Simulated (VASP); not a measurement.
A run of VASP 6.6.1:

POSCAR

```
CmPt2
1.0
    0.0000000000      3.8125000000      3.8125000000
    3.8125000000      0.0000000000      3.8125000000
    3.8125000000      3.8125000000      0.0000000000
Pt Cm
4 2
Direct
    0.1250000000      0.1250000000      0.1250000000
    0.6250000000      0.1250000000      0.1250000000
    0.1250000000      0.1250000000      0.6250000000
    0.1250000000      0.6250000000      0.1250000000
    0.5000000000      0.5000000000      0.5000000000
    0.7500000000      0.7500000000      0.7500000000
```

The input INCAR.step1:

```
PREC = Accurate
ENCUT = 520
ISMEAR = -1
SIGMA = 0.05
LREAL = False
LASPH = True
NELM = 150
ISPIN = 2
MAGMOM = 0 0 0 0 7 7
LMAXMIX = 6
LDAU = True
LDAUTYPE = 2
LDAUL = -1 3
LDAUU = 0 1.8
LDAUJ = 0 0
NBANDS = 51
GGA = PE
ALGO = Normal
EDIFF = 1E-4
LWAVE = True
LCHARG = False
```

Contents of INCAR.step2:

```
PREC = Accurate
ENCUT = 520
EDIFF = 1E-7
ISMEAR = -1
SIGMA = 0.05
LREAL = False
LASPH = True
NELM = 150
ALGO = Normal
ISIF = 2
LWAVE = False
LCHARG = False
ISPIN = 2
MAGMOM = 0 0 0 0 7 7
LORBIT = 11
LMAXMIX = 6
LDAU = True
LDAUTYPE = 2
LDAUL = -1 3
LDAUU = 0 1.8
LDAUJ = 0 0
LDAUPRINT = 1
METAGGA = R2SCAN
LMIXTAU = True
NBANDS = 51
ISTART = 1
```

KPOINTS

```
Automatic mesh
0
Gamma
  4 4 4
```

Potentials or basis: VASP PAW PBE potentials, release 64 (Pt, Cm).

The run is started by

```console
$ cat potpaw_PBE.64/Pt/POTCAR potpaw_PBE.64/Cm/POTCAR > POTCAR
$ cp INCAR.step1 INCAR
$ mpirun -np 1 vasp_std > vasp.out
$ cp INCAR.step2 INCAR
$ mpirun -np 1 vasp_std > vasp.out
```

Hardware: 1 thread of AMD EPYC 9R45 96-Core Processor (Zen 5), with other jobs on the host.

Question: How long does it take, and how much memory?

Answer: Run time: 7.6 min on 1 thread of AMD EPYC 9R45 96-Core Processor (Zen 5), on a shared host, peak memory 0.35 GiB. Counts: k points 8.
